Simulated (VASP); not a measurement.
Set up this calculation in VASP 6.6.1, as the native input.

* Task: molecular dynamics
* Functional: PBE
* Potentials or basis: VASP PAW PBE potentials, release 64 (Zn, Cl, Li_sv)
* Cutoff: 520 eV
* k mesh: 1 × 1 × 1
* Occupations: fermi-dirac, width 0.0991 eV
* Spin: no spin polarisation
* Dipole correction: no
* Further INCAR settings: LREAL = Auto; ALGO = Normal; EDIFF = 1e-05; ISYM = 0; IBRION = 0; POTIM = 1.5; NSW = 40

The structure of Li6ZnCl8 lies in POSCAR:

```
Li6ZnCl8
1.0
    6.7842910000     -0.0457590000      0.3057740000
   -0.0457590000      6.9340140000      0.0689130000
    0.3057740000      0.0689130000      6.9022230000
Zn Cl Li
1 8 6
Direct
    0.9866234748      0.5491625331      0.9589778346
    0.1483906384      0.2110665887      0.4990435876
    0.7741393368      0.4004155213      0.7424268259
    0.0031532684      0.9143307465      0.9408083518
    0.2653564464      0.7592289481      0.3436425282
    0.5685645029      0.9407443376      0.7722614584
    0.6859660040      0.1737831405      0.2602662935
    0.7791962648      0.6366925018      0.2384657465
    0.3116501727      0.4536561818      0.8796611417
    0.9754812021      0.0538000063      0.3254884007
    0.1850274836      0.9002499787      0.6272210820
    0.0171011902      0.5139474458      0.4286375230
    0.6942166565      0.0843164813      0.9802932861
    0.4438219827      0.3027191464      0.6305385393
    0.6008780543      0.8785057120      0.3553923432
```

One way to write it, as run:

INCAR

```
SYSTEM = Li6ZnCl8
PREC = Accurate
ENCUT = 520
EDIFF = 1E-5
ISMEAR = -1
SIGMA = 0.0991
LREAL = Auto
LASPH = .True.
NELM = 80
ALGO = Normal
ISIF = 2
LWAVE = .False.
LCHARG = .True.
GGA = PE
ISYM = 0
IBRION = 0
NSW = 40
POTIM = 1.5
TEBEG = 1150.0
TEEND = 1150.0
NELMIN = 4
RANDOM_SEED = 42205 0 0
MDALGO = 3
LANGEVIN_GAMMA = 30 30 30
```

KPOINTS

```
regular mesh
0
Gamma
  1 1 1
  0 0 0
```

Potentials or basis: VASP PAW PBE potentials, release 64 (Zn, Cl, Li_sv).

The run is started by

```sh
$ cat potpaw_PBE.64/Zn/POTCAR potpaw_PBE.64/Cl/POTCAR potpaw_PBE.64/Li_sv/POTCAR > POTCAR
$ mpirun -np 1 vasp_gam > vasp.out
```

Wall time 5.6 min on 1 thread of AMD EPYC 9R45 96-Core Processor (Zen 5), on a shared host, peak memory 0.4 GiB.
